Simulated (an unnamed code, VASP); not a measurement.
## Two plane-wave programs on CaF2

```
CELL_PARAMETERS angstrom
0.00000 2.75522 2.64501
2.75522 0.00000 2.64501
2.75522 2.75522 0.00000
ATOMIC_POSITIONS crystal
Ca 0.00000 0.00000 0.00000
F 0.25000 0.25000 0.25000
F 0.75000 0.75000 0.75000
```

Change from the starting cell: strain -0.0400 x Voigt [0, 0, 1, 0, 0, 0], atoms carried along.

Alike in both runs: task single point; functional PBE; k mesh 8 × 8 × 8; occupations gaussian, width 0.05 eV; no spin polarisation.

|  | VASP | unnamed code |
| --- | --- | --- |
| version | VASP 6.6.1 | unnamed code |
| potentials or method | VASP PAW PBE potentials, release 64 (Ca_sv, F), cutoff 600 eV | scalar-relativistic, plane waves, PAW |
| valence electrons in the cell | 24 | 24 |

The unnamed code gave:

* gap on the k mesh at the Fermi level (eV): 7.19
* least direct gap on the mesh (eV): 7.41
* pressure (GPa): 3.5
* traceless stress, the component that is largest in VASP (GPa): 3.26

Q: Which values does VASP return?

A: gap on the k mesh at the Fermi level (eV): 7.17; least direct gap on the mesh (eV): 7.39; pressure (GPa): 3.8; traceless stress, the component that is largest in VASP (GPa): 3.23.

Time and hardware:

- unnamed code: 2.7 s of wall time on 1 thread of an AMD EPYC 7R43 (Zen 3), started by `dft run input.yaml --threads 1 --pin off --max-ram 2560MiB --backend cpu --events-out ev --progress --plain --runs-dir out`.

Each run was timed once on a host shared with other jobs, which can slow it. A run may also have computed things that aren't shown. The unnamed code was a development build.
